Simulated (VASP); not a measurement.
CaGaSiH, 4 atoms in the cell. The structure is trigonal, space group P3m1 (No. 156). Conventional cell: a = 4.091 Å, b = 4.091 Å, c = 4.763 Å, α = 90.00°, β = 90.00°, γ = 120.00°. Ca (site symmetry 3m) has 3 H at 2.39 Å and 3 Si at 3.14 Å and 3 Ga at 3.17 Å within 3.2 Å. Within 2.3 Å of Ga (site symmetry 3m) lie 1 H at 1.75 Å. Si (site symmetry 3m) has 3 Ga at 2.43 Å and 3 Ca at 3.14 Å and 6 H at 3.32 to 3.38 Å within 3.4 Å. Within 2.4 Å of H (site symmetry 3m) lie 1 Ga at 1.75 Å and 3 Ca at 2.39 Å. 

- Program: VASP 6.6.1
- Task: single point
- Functional: PBEsol
- Potentials or basis: VASP PAW PBE potentials, release 64 (Ca_sv, Ga_d, Si, H)
- Cutoff: 500 eV
- k mesh: 12 × 12 × 8
- Occupations: gaussian, width 0.03 eV
- Spin: no spin polarisation
- Dipole correction: no
- Further INCAR settings: ALGO = Normal; EDIFF = 1e-06; NBANDS = 22

Potentials or basis: VASP PAW PBE potentials, release 64 (Ca_sv, Ga_d, Si, H).

The run is started by

```console
$ cat potpaw_PBE.64/Ca_sv/POTCAR potpaw_PBE.64/Ga_d/POTCAR potpaw_PBE.64/Si/POTCAR potpaw_PBE.64/H/POTCAR > POTCAR
$ mpirun -np 1 vasp_std > vasp.out
```

Hardware: 1 thread of Intel Xeon 8481C, with other jobs on the host.

Question: Estimate the wall time of this run.

Answer: Run time: 3 min on 1 thread of Intel Xeon 8481C, with other jobs on the host, peak memory 0.34 GiB. Counts: scf iterations 12, k points 131.
